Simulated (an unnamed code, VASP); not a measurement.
## Two plane-wave programs on GaMo

```
Ga Mo
1.0
     3.37843    0.00000    0.00000
     0.00000    3.37843    0.00000
     0.00000    0.00000    3.37843
Ga Mo
1 1
Direct
  0.00000 0.00000 0.00000
  0.50000 0.50000 0.50000
```

Change from the starting cell: species swapped into the MgSn type (Pm-3m, No. 221).

Alike in both runs: task relaxation of cell and atoms; functional PBE; k mesh 6 × 6 × 6; occupations gaussian, width 0.2 eV; no spin polarisation.

```csv
,VASP,unnamed code
version,VASP 6.6.1,unnamed code
potentials or method,"VASP PAW PBE potentials, release 64 (Ga_d, Mo_sv), cutoff 600 eV","scalar-relativistic, plane waves, PAW"
valence electrons in the cell,27,27
```

|  | VASP | unnamed code | unnamed code less VASP |
| --- | --- | --- | --- |
| gap on the k mesh at the Fermi level, each at its own relaxed structure (eV) | none | none | - |
| relaxed volume (Å³/atom) | 15.29 | 15.25 | -0.039 |
| relaxed cell length with the largest relative difference (Å) | 3.127 | 3.125 | -0.0026 |

A gap of «none» marks a metal or a gap that the smearing closes.

Noted on VASP's run: the volume moved by over 15 %.

How long it took:

- unnamed code: 9 s of wall time on 1 thread of an Arm Neoverse N1, started by `dft run input.yaml --threads 1 --pin off --max-ram 2560MiB --backend cpu --events-out ev --progress --plain --runs-dir out`.

Each run was timed once on a host shared with other jobs, which can slow it. The unnamed code's time covers its whole relaxation, of 5 steps. The unnamed code was a development build. These times show the scale of the cost.
